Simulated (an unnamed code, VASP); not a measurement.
Two plane-wave programs on TaRu2

The input INCAR:

```
SYSTEM = TaRu2
PREC = Accurate
ENCUT = 520
EDIFF = 1E-6
ISMEAR = 0
SIGMA = 0.1
LREAL = .False.
LASPH = .True.
NELM = 150
ALGO = Fast
ISIF = 2
LWAVE = .False.
LCHARG = .False.
ISPIN = 2
MAGMOM = 0 0 1 1 1 1
LORBIT = 11
LMAXMIX = 4
GGA = PE
NBANDS = 52
```

KPOINTS

```
Automatic mesh
0
Gamma
  6 6 4
  0 0 0
```

The input POSCAR:

```
TaRu2
1.0
    4.8925147991      0.0000000000      0.0000000000
   -2.4462573995      4.2370421044      0.0000000000
    0.0000000000      0.0000000000      4.4041675023
Ta Ru
2 4
Direct
    0.3333333333      0.6666666667      0.0000000000
    0.6666666667      0.3333333333      0.0000000000
    0.0000000000      0.0000000000      0.0000000000
    0.6759477136      0.6759477136      0.5000000000
    0.3240522864      0.0000000000      0.5000000000
    0.0000000000      0.3240522864      0.5000000000
```

Input for the unnamed code:

```yaml
crystal:
  lattice:
    - [4.8925147991, 0.0, 0.0]
    - [-2.4462573995, 4.2370421044, 0.0]
    - [0.0, 0.0, 4.4041675023]
  atoms:
    - { symbol: Ta, position: [0.3333333333, 0.6666666667, 0.0] }
    - { symbol: Ta, position: [0.6666666667, 0.3333333333, 0.0] }
    - { symbol: Ru, position: [0.0, 0.0, 0.0], spin: 1.0 }
    - { symbol: Ru, position: [0.6759477136, 0.6759477136, 0.5], spin: 1.0 }
    - { symbol: Ru, position: [0.3240522864, 0.0, 0.5], spin: 1.0 }
    - { symbol: Ru, position: [0.0, 0.3240522864, 0.5], spin: 1.0 }
basis:
  ecutwfc: 420
kpoints:
  mp_grid: { grid: [6, 6, 4] }
hamiltonian:
  xc: pbe
scf:
  occupations: { method: gaussian, width: 0.1 }
  lower_state_search: "off"
output:
  forces: true
  stress: true
  eigenvalues: true
  populations: true
magnetization:
  spin_polarized: true
```

Alike in both runs: task single point; functional PBE; k mesh 6 × 6 × 4; occupations gaussian, width 0.1 eV; collinear spin.

|  | VASP | unnamed code |
| --- | --- | --- |
| version | VASP 6.6.1 | unnamed code |
| potentials or method | VASP PAW PBE potentials, release 64 (Ta_pv, Ru_pv) | scalar-relativistic, plane waves, PAW |
| plane-wave cutoff (eV) | 520 | 420 |
| valence electrons in the cell | 78 | 90 |

VASP gave:

```
gap on the k mesh at the Fermi level (eV)                     : none
pressure (GPa)                                                : 0.1
traceless stress, the component that is largest in VASP (GPa) : 0.18
rms of the force components (eV/Å)                            : 0.003
net moment per atom (μB)                                      : 0.00
```

Q: Which values does the unnamed code return?

A: gap on the k mesh at the Fermi level (eV): none; pressure (GPa): 0.0; traceless stress, the component that is largest in VASP (GPa): 0.16; rms of the force components (eV/Å): 0.001; net moment per atom (μB): 0.00.

Atom by atom the forces differ by 0.003 eV/Å (rms over components). A gap of «none» marks a metal or a gap that the smearing closes. VASP's potentials hold 78 valence electrons a cell and the unnamed code's 90, so a difference there can come from the potentials and not from the codes. The unnamed code's warnings: seeded moment not kept.

Spin-orbit coupling is off throughout.

Time and hardware:

- unnamed code: 71 s of wall time on 1 thread of an Intel Xeon at 2.5 GHz (Skylake/Cascade Lake), started by `dft run input.yaml --threads 1 --pin off --max-ram 2560MiB --backend cpu --events-out ev --progress --plain --runs-dir out`.

Each time is that of a single run on a shared host, so it is rough. A run may also have computed things that aren't shown. The unnamed code was a development build.
